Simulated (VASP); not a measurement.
Input of a VASP 6.6.1 run:

Contents of INCAR:

```
  ALGO = Normal
  EDIFF = 1E-6
  ENCUT = 750
  GGA = PS
  GGA_COMPAT = False
  ISIF = 2
  ISMEAR = 0
  LASPH = True
  LCHARG = False
  LREAL = False
  LWAVE = False
  NBANDS = 60
  NELM = 120
  PREC = Accurate
  SIGMA = 0.1
```

The input KPOINTS:

```
k-points
0
Gamma
  4 4 4
```

Contents of POSCAR:

```
MgF2
1.0
    5.0123390000      0.0000000000      0.0000000000
    0.0000000000      5.0123390000      0.0000000000
    0.0000000000      0.0000000000      5.0123390000
Mg F
4 8
Direct
    0.0000000000      0.5000000000      0.5000000000
    0.5000000000      0.5000000000      0.0000000000
    0.5000000000      0.0000000000      0.5000000000
    0.0000000000      0.0000000000      0.0000000000
    0.3399270000      0.1600730000      0.8399270000
    0.1600730000      0.8399270000      0.3399270000
    0.8399270000      0.3399270000      0.1600730000
    0.6600730000      0.6600730000      0.6600730000
    0.3399270000      0.3399270000      0.3399270000
    0.1600730000      0.6600730000      0.8399270000
    0.8399270000      0.1600730000      0.6600730000
    0.6600730000      0.8399270000      0.1600730000
```

Potentials or basis: VASP PAW PBE potentials, release 64 (Mg_sv, F).

Run with:

```console
$ cat potpaw_PBE.64/Mg_sv/POTCAR potpaw_PBE.64/F/POTCAR > POTCAR
$ mpirun -np 1 vasp_std > vasp.out
```

Q: Predict the pressure.

A: -4.1 GPa.

Q: Estimate the band gap on the k mesh.

A: 6.54 eV.

Forces on the atoms (eV/Å):
```
Mg   0.000  0.000  0.000
Mg   0.000  0.000  0.000
Mg   0.000  0.000  0.000
Mg   0.000  0.000  0.000
F   -0.011  0.011 -0.011
F    0.011 -0.011 -0.011
F   -0.011 -0.011  0.011
F    0.011  0.011  0.011
F   -0.011 -0.011 -0.011
F    0.011  0.011 -0.011
F   -0.011  0.011  0.011
F    0.011 -0.011  0.011
```

Caveat: the cell stands under tension; the PAW data sets were made with another functional, which shifts forces and pressure a little.

The PBEsol single point behind this (12 atoms in its input) took 1.8 min on one MPI rank of AMD EPYC 7R43 (Zen 3). The host was shared, so the time is rough.
